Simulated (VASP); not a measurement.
# Ga2GeO5 (Cmcm) in VASP: single point with PBE

Aim: the single point of Ga2GeO5 with PBE.

All numbers are computed with VASP 6.6.1; they aren't measurements. Logs are shortened: lines on timing, memory, paths and dates and some standing lists are left out, and cuts for length are marked.

## Step 1: The cell of the first run

Symmetry: Cmcm, No. 63, orthorhombic system. Conventional cell: a = 3.704 Å, b = 9.918 Å, c = 9.737 Å, α = 90.00°, β = 90.00°, γ = 90.00°. Within 2.5 Å of Ga (site symmetry m) lie 6 O at 1.92 to 2.32 Å. Ge (site symmetry m2m) has 6 O at 1.84 to 2.00 Å within 2.4 Å. Within 2.7 Å of O (site symmetry m) lie 1 Ge at 1.84 Å and 2 Ga at 1.92 to 1.94 Å and 3 O at 2.49 to 2.62 Å. O (site symmetry m) has 3 Ga at 1.95 to 2.32 Å and 1 Ge at 2.00 Å and 3 O at 2.51 to 2.55 Å within 2.6 Å. O (site symmetry m2m) has 2 Ge at 1.94 Å and 2 Ga at 2.16 Å and 4 O at 2.51 Å within 2.6 Å.

## Step 2: Single point, PBE

File INCAR:

```
ALGO     = Normal         # electronic algorithm
EDIFF    = 1E-6           # SCF threshold, eV
ENCUT    = 600            # plane-wave cutoff, eV
GGA      = PE             # functional
GGA_COMPAT= False        
ISIF     = 2              # what is computed and relaxed
ISMEAR   = 0              # smearing method
LASPH    = True           # aspherical terms in the spheres
LCHARG   = False          # write CHGCAR
LREAL    = False          # projectors in reciprocal space
LWAVE    = False          # write WAVECAR
NBANDS   = 84             # bands
NELM     = 120            # most SCF steps
PREC     = Accurate       # precision mode
SIGMA    = 0.1            # smearing width, eV
```

File KPOINTS:

```
k-points
0
Gamma
  6 6 2
```

File POSCAR:

```
Ga2GeO5
1.0
    1.8518809864     -4.9591944964      0.0000000000
    1.8518809864      4.9591944964      0.0000000000
    0.0000000000      0.0000000000      9.7371597786
Ga Ge O
4 2 10
Direct
    0.1332888472      0.8667111528      0.4327415761
    0.1332888472      0.8667111528      0.0672584239
    0.8667111528      0.1332888472      0.9327415761
    0.8667111528      0.1332888472      0.5672584239
    0.8157176832      0.1842823168      0.2500000000
    0.1842823168      0.8157176832      0.7500000000
    0.9454917256      0.0545082744      0.3847889836
    0.9454917256      0.0545082744      0.1152110164
    0.6898673610      0.3101326390      0.4109213640
    0.6898673610      0.3101326390      0.0890786360
    0.0545082744      0.9454917256      0.8847889836
    0.0545082744      0.9454917256      0.6152110164
    0.3101326390      0.6898673610      0.5890786360
    0.3101326390      0.6898673610      0.9109213640
    0.7440612429      0.2559387571      0.7500000000
    0.2559387571      0.7440612429      0.2500000000
```

Potentials or basis: VASP PAW PBE potentials, release 64 (Ga_d, Ge_d, O).

The run is started by

```
cat potpaw_PBE.64/Ga_d/POTCAR potpaw_PBE.64/Ge_d/POTCAR potpaw_PBE.64/O/POTCAR > POTCAR
mpirun -np 1 vasp_std > vasp.out
```

OUTCAR:

```text
EDIFF = 1E-6
   ENCUT = 600
   GGA = PE
   ISIF = 2
   ISMEAR = 0
   LASPH = True
   LREAL = False
   NELM = 120
   PREC = Accurate

 ion  position               nearest neighbor table
   1  0.133  0.867  0.433-   7 1.92  12 1.94   9 1.95   9 1.95  16 2.16  13 2.32
   2  0.133  0.867  0.067-   8 1.92  11 1.94  10 1.95  10 1.95  16 2.16  14 2.32
   3  0.867  0.133  0.933-  11 1.92   8 1.94  14 1.95  14 1.95  15 2.16  10 2.32
   4  0.867  0.133  0.567-  12 1.92   7 1.94  13 1.95  13 1.95  15 2.16   9 2.32
   5  0.816  0.184  0.250-   8 1.84   7 1.84  16 1.94  16 1.94  10 2.00   9 2.00
   6  0.184  0.816  0.750-  11 1.84  12 1.84  15 1.94  15 1.94  14 2.00  13 2.00
   7  0.945  0.055  0.385-   5 1.84   1 1.92   4 1.94
   8  0.945  0.055  0.115-   5 1.84   2 1.92   3 1.94
   9  0.690  0.310  0.411-   1 1.95   1 1.95   5 2.00   4 2.32
  10  0.690  0.310  0.089-   2 1.95   2 1.95   5 2.00   3 2.32
  11  0.055  0.945  0.885-   6 1.84   3 1.92   2 1.94
  12  0.055  0.945  0.615-   6 1.84   4 1.92   1 1.94
  13  0.310  0.690  0.589-   4 1.95   4 1.95   6 2.00   1 2.32
  14  0.310  0.690  0.911-   3 1.95   3 1.95   6 2.00   2 2.32
  15  0.744  0.256  0.750-   6 1.94   6 1.94   4 2.16   3 2.16
  16  0.256  0.744  0.250-   5 1.94   5 1.94   2 2.16   1 2.16

  LATTYP: Found a base centered orthorhombic cell.
 ALAT       =     3.7037619728
 B/A-ratio  =     2.6779228972
 C/A-ratio  =     2.6289917792

  Lattice vectors:

 A1 = (   1.8518809864,  -4.9591944964,   0.0000000000)
 A2 = (   1.8518809864,   4.9591944964,   0.0000000000)
 A3 = (   0.0000000000,   0.0000000000,   9.7371597786)

Analysis of symmetry for initial positions (statically):
=====================================================================
 Subroutine PRICEL returns:
 Original cell was already a primitive cell.

 Routine SETGRP: Setting up the symmetry group for a
 base centered orthorhombic supercell.

 Subroutine GETGRP returns: Found  8 space group operations
 (whereof  4 operations were pure point group operations)
 out of a pool of  8 trial point group operations.

The static configuration has the point symmetry C_2h.
 The point group associated with its full space group is D_2h.

Analysis of symmetry for dynamics (positions and initial velocities):
=====================================================================
 Subroutine PRICEL returns:
 Original cell was already a primitive cell.

 Routine SETGRP: Setting up the symmetry group for a
 base centered orthorhombic supercell.

 Subroutine GETGRP returns: Found  8 space group operations
 (whereof  4 operations were pure point group operations)
 out of a pool of  8 trial point group operations.

The dynamic configuration has the point symmetry C_2h.
 The point group associated with its full space group is D_2h.

 Subroutine INISYM returns: Found  8 space group operations
 (whereof  4 operations are pure point group operations),
 and found     1 'primitive' translations

----------------------------------------------------------------------------------------

                                     Primitive cell

  volume of cell :     178.8490

  direct lattice vectors                    reciprocal lattice vectors
     1.851880986 -4.959194496  0.000000000     0.269995752 -0.100822825  0.000000000
     1.851880986  4.959194496  0.000000000     0.269995752  0.100822825  0.000000000
     0.000000000  0.000000000  9.737159779     0.000000000  0.000000000  0.102699352

  length of vectors
     5.293682390  5.293682390  9.737159779     0.288206434  0.288206434  0.102699352

  position of ions in fractional coordinates (direct lattice)
     0.133288847  0.866711153  0.432741576
     0.133288847  0.866711153  0.067258424
     0.866711153  0.133288847  0.932741576
     0.866711153  0.133288847  0.567258424
     0.815717683  0.184282317  0.250000000
     0.184282317  0.815717683  0.750000000
[... 8 lines left out ...]
     0.744061243  0.255938757  0.750000000
     0.255938757  0.744061243  0.250000000

  ion indices of the primitive-cell ions
   primitive index   ion index
                 1           1
                 2           2
                 3           3
                 4           4
                 5           5
                 6           6
[... 8 lines left out ...]
                15          15
                16          16

----------------------------------------------------------------------------------------

 KPOINTS: k-points

Automatic generation of k-mesh.
 Grid dimensions read from file:
 generate k-points for:    6    6    2

 Generating k-lattice:

  Cartesian coordinates                     Fractional coordinates (reciprocal lattice)
     0.044999292 -0.016803804  0.000000000     0.166666667 -0.000000000  0.000000000
     0.044999292  0.016803804  0.000000000    -0.000000000  0.166666667  0.000000000
     0.000000000  0.000000000  0.051349676     0.000000000  0.000000000  0.500000000

  Length of vectors
     0.048034406  0.048034406  0.051349676

  Shift w.r.t. Gamma in fractional coordinates (k-lattice)
     0.000000000  0.000000000  0.000000000

 Subroutine IBZKPT returns following result:
 ===========================================

 Found     26 irreducible k-points:

 Following reciprocal coordinates:
            Coordinates               Weight
  0.000000  0.000000  0.000000      1.000000
  0.166667  0.000000  0.000000      4.000000
  0.333333  0.000000  0.000000      4.000000
  0.500000 -0.000000  0.000000      2.000000
  0.166667  0.166667  0.000000      2.000000
  0.333333  0.166667  0.000000      4.000000
[... 16 lines left out ...]
  0.333333  0.333333  0.500000      2.000000
  0.500000  0.333333  0.500000      4.000000
 [... further k-points ...]
   k-points           NKPTS =     26   k-points in BZ     NKDIM =     26   number of bands    NBANDS=     84
   number of dos      NEDOS =    301   number of ions     NIONS =     16
   total plane-waves  NPLWV = 141120
   dimension x,y,z NGX =    42 NGY =   42 NGZ =   80
   dimension x,y,z NGXF=    84 NGYF=   84 NGZF=  160
   ions per type =               4   2  10
   NGX,Y,Z   is equivalent  to a cutoff of  13.19, 13.19, 13.66 a.u.
   NGXF,Y,Z  is equivalent  to a cutoff of  26.38, 26.38, 27.32 a.u.
 SYSTEM =  unknown system
   PREC   = accura    normal or accurate (medium, high low for compatibility)
   ISTART =      0    job   : 0-new  1-cont  2-samecut
   ICHARG =      2    charge: 1-file 2-atom 10-const
   ISPIN  =      1    spin polarized calculation?
   LNONCOLLINEAR =      F non collinear calculations
   LSORBIT =      F    spin-orbit coupling
   LASPH  =      T    aspherical Exc in radial PAW
   ENCUT  =  600.0 eV  44.10 Ry    6.64 a.u.  10.57 10.57 19.45*2*pi/ulx,y,z
   NELM   =    120;   NELMIN=  2; NELMDL= -5     # of ELM steps
   EDIFF  = 0.1E-05   stopping-criterion for ELM
   LREAL  =      F    real-space projection
   EDIFFG = 0.1E-04   stopping-criterion for IOM
   NSW    =      0    number of steps for IOM
   IBRION =     -1    ionic relax: 0-MD 1-quasi-New 2-CG
   NFREE  =      0    steps in history (QN), initial steepest desc. (CG)
   ISIF   =      2    stress and relaxation
   ISYM   =      2    0-nonsym 1-usesym 2-fastsym
   POTIM  = 0.5000    time-step for ionic-motion
   TEBEG  =    0.0;   TEEND  =   0.0 temperature during run
   PSTRESS=    0.0 pullay stress
   NELECT =     140.0000    total number of electrons
   NUPDOWN=      -1.0000    fix difference up-down
   EMIN   =  10.00;   EMAX   =-10.00  energy-range for DOS
   EFERMI =   0.00;   METHOD = LEGACY
   ISMEAR =     0;   SIGMA  =   0.10  broadening in eV -4-tet -1-fermi 0-gaus
   EFERMI_NEDOS =   21; number of points for ismear=-14 and -15
   IALGO  =     38    algorithm
   IMIX   =      4    mixing-type and parameters
     AMIX     =   0.40;   BMIX     =  1.00
     AMIX_MAG =   1.60;   BMIX_MAG =  1.00
  volume/ion in A,a.u.               =      11.18        75.43
  Fermi-wavevector in a.u.,A,eV,Ry     =   1.508766  2.851155 30.971977  2.276376
  Thomas-Fermi vector in A             =   2.619177
   LORBIT       =      0    0 simple, 1 ext, 2 COOP (PROOUT), +10 PAW based schemes
   GGA     = PE    functional components
   LHFCALC =     F    Hartree Fock is set to
   AEXX    =    0.0000 exact exchange contribution
   IVDW    =     0    specifies the selected vdW correction
   LEPSILON=     F    determine dielectric tensor
   LRPA    =     F    only Hartree local field effects (RPA)
 non-spin polarized calculation
 Gauss-broadening in eV      SIGMA  =   0.10
  energy-cutoff  :      600.00
  volume of cell :      178.85
 maximum number of plane-waves:      6004
   NGX = 21   NGY = 21   NGZ = 39

 number of electron     140.0000018 magnetization

 Free energy of the ion-electron system (eV)
  ---------------------------------------------------
  ext. energy  EPLUGINS =         0.00000000
  ---------------------------------------------------
  free energy    TOTEN  =       -97.58466565 eV

  energy without entropy =      -97.58466565  energy(sigma->0) =      -97.58466565

 E-fermi :   3.4906     XC(G=0): -11.0371

 val. band max:        3.0393725789   @ k =   0.3333   0.1667   0.0000
 cond. band min:       5.3984381045   @ k =   0.0000   0.0000   0.0000
 fundamental gap:      2.3590655257
 Fermi energy:         3.4906180608

 k-point     1 :       0.0000    0.0000    0.0000
  band No.  band energies     occupation
      1     -20.4356      2.00000
      2     -20.4344      2.00000
      3     -20.3917      2.00000
      4     -20.3902      2.00000
      5     -20.2311      2.00000
      6     -20.2311      2.00000
[... 74 lines left out ...]
     81      13.3817      0.00000
     82      13.5686      0.00000

 k-point     2 :       0.1667    0.0000    0.0000
  band No.  band energies     occupation
      1     -20.4153      2.00000
      2     -20.4141      2.00000
      3     -20.3916      2.00000
      4     -20.3899      2.00000
      5     -20.2371      2.00000
      6     -20.2369      2.00000
[... 74 lines left out ...]
     81      13.2538      0.00000
     82      13.4208      0.00000
[... 1783 lines left out ...]
     81      12.5697      0.00000
     82      12.5698      0.00000

 k-point    24 :       0.5000    0.3333    0.5000
  band No.  band energies     occupation
      1     -20.4150      2.00000
      2     -20.4150      2.00000
      3     -20.3924      2.00000
      4     -20.3924      2.00000
      5     -20.2369      2.00000
      6     -20.2369      2.00000
[... 74 lines left out ...]
     81      13.2073      0.00000
     82      13.2084      0.00000

 [... further k-points ...]

 [bands above 82 left out]

------------------------ aborting loop because EDIFF is reached ----------------------------------------

  FORCE on cell =-STRESS in cart. coord.  units (eV):
  Direction    XX          YY          ZZ          XY          YZ          ZX
  --------------------------------------------------------------------------------------
  -------------------------------------------------------------------------------------
  Total        0.1830455     -0.0000597     -0.2382506      0.0000000     -0.0000000      0.0000000
  in kB        1.6397707     -0.0005349     -2.1343130      0.0000000     -0.0000000      0.0000000
  external PRESSURE =      -0.1650257 kB  Pullay stress =       0.0000000 kB

 VOLUME and BASIS-vectors are now :
 -----------------------------------------------------------------------------
  energy-cutoff  :      600.00
  volume of cell :      178.85
      direct lattice vectors                 reciprocal lattice vectors
     1.851880986 -4.959194496  0.000000000     0.269995752 -0.100822825  0.000000000
     1.851880986  4.959194496  0.000000000     0.269995752  0.100822825  0.000000000
     0.000000000  0.000000000  9.737159779     0.000000000  0.000000000  0.102699352

 POSITION                                       TOTAL-FORCE (eV/Angst)
 -----------------------------------------------------------------------------------
      1.85188      3.63718      4.21367         0.000000     -0.005817     -0.036541
      1.85188      3.63718      0.65491         0.000000     -0.005817      0.036541
      1.85188     -3.63718      9.08225         0.000000      0.005817     -0.036541
      1.85188     -3.63718      5.52349         0.000000      0.005817      0.036541
      1.85188     -3.13141      2.43429         0.000000     -0.057679     -0.000000
      1.85188      3.13141      7.30287         0.000000      0.057679     -0.000000
[... 8 lines left out ...]
      1.85188     -2.42069      7.30287         0.000000     -0.009145     -0.000000
      1.85188      2.42069      2.43429         0.000000      0.009145     -0.000000
 -----------------------------------------------------------------------------------
    total drift:                               -0.000000     -0.000000     -0.000000

  FREE ENERGIE OF THE ION-ELECTRON SYSTEM (eV)
  ---------------------------------------------------
  free  energy   TOTEN  =       -97.5846656524 eV

  energy  without entropy=      -97.5846656524  energy(sigma->0) =      -97.58466565
```

Wall time 16 min (1 thread of Intel Xeon 8259CL, shared host); peak memory 0.57 GiB.

Results:

| Property | Result |
| --- | --- |
| Free energy | -97.5847 eV |
| Pressure | 0.0 GPa |
| Largest force | 0.060 eV/Å |
| Band gap on the k mesh | 2.36 eV (least direct gap 2.49 eV) |

Forces on the atoms (eV/Å):
```
Ga   0.000 -0.006 -0.037
Ga   0.000 -0.006  0.037
Ga   0.000  0.006 -0.037
Ga   0.000  0.006  0.037
Ge   0.000 -0.058  0.000
Ge   0.000  0.058  0.000
O    0.000  0.019 -0.057
O    0.000  0.019  0.057
O    0.000 -0.023  0.001
O    0.000 -0.023 -0.001
O    0.000 -0.019 -0.057
O    0.000 -0.019  0.057
O    0.000  0.023 -0.001
O    0.000  0.023  0.001
O    0.000 -0.009  0.000
O    0.000  0.009  0.000
```

Levels at points of the mesh, in eV from the valence-band top:
| k point | band 68 | band 69 | band 70 | band 71 | band 72 | band 73 |
| --- | --- | --- | --- | --- | --- | --- |
| (0.00, 0.00, 0.00) | -0.31 | -0.26 | -0.13 | 2.36 | 4.66 | 5.32 |
| (0.50, 0.00, 0.00) | -0.38 | -0.08 | -0.05 | 5.61 | 6.63 | 7.41 |
| (0.50, 0.50, 0.00) | -0.36 | -0.31 | -0.28 | 4.55 | 4.72 | 5.28 |
| (0.00, 0.00, 0.50) | -0.45 | -0.17 | -0.17 | 3.54 | 3.54 | 5.49 |
| (0.50, 0.00, 0.50) | -0.40 | -0.07 | -0.07 | 6.15 | 6.15 | 7.39 |
| (0.50, 0.50, 0.50) | -0.51 | -0.36 | -0.36 | 4.90 | 4.90 | 5.25 |
